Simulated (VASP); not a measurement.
Bi: single point with r2SCAN

Crystal: Bi.

```xyz
2
Lattice="0.0000 3.6183 3.6183 3.6183 0.0000 3.6183 3.6183 3.6183 0.0000" Properties=species:S:1:pos:R:3 pbc="T T T"
Bi    0.9046    0.9046    0.9046
Bi    6.3320    6.3320    6.3320
```

This isn't the form of Bi at room conditions, which is rhombohedral.

```yaml
Program: VASP 6.6.1
Task: single point
Functional: r2SCAN
Potentials_or_basis: VASP PAW PBE potentials, release 64 (Bi_d)
Cutoff: 550 eV
k_mesh: 8 × 8 × 8
Occupations: fermi-dirac, width 0.1 eV
Spin: non-collinear spin, zero start, spin-orbit coupling
Starting_moments: "[[0.0, 0.0, 0.0], [0.0, 0.0, 0.0]] μB"
```

The pressure is 0.6 GPa and the net moment is 0.00 μB per cell. The valence electrons inside the program's atomic spheres are Bi 12.76.

Moments on the atoms (μB; x, y, z):
```
Bi  0.00 0.00 0.00
Bi  0.00 0.00 0.00
```

Wall time 50 min on 1 thread of Oxide Virtual Turin-like Processor, with other jobs on the host, peak memory 0.63 GiB.

Caveat: the PAW data sets were made with another functional, which shifts forces and pressure a little.
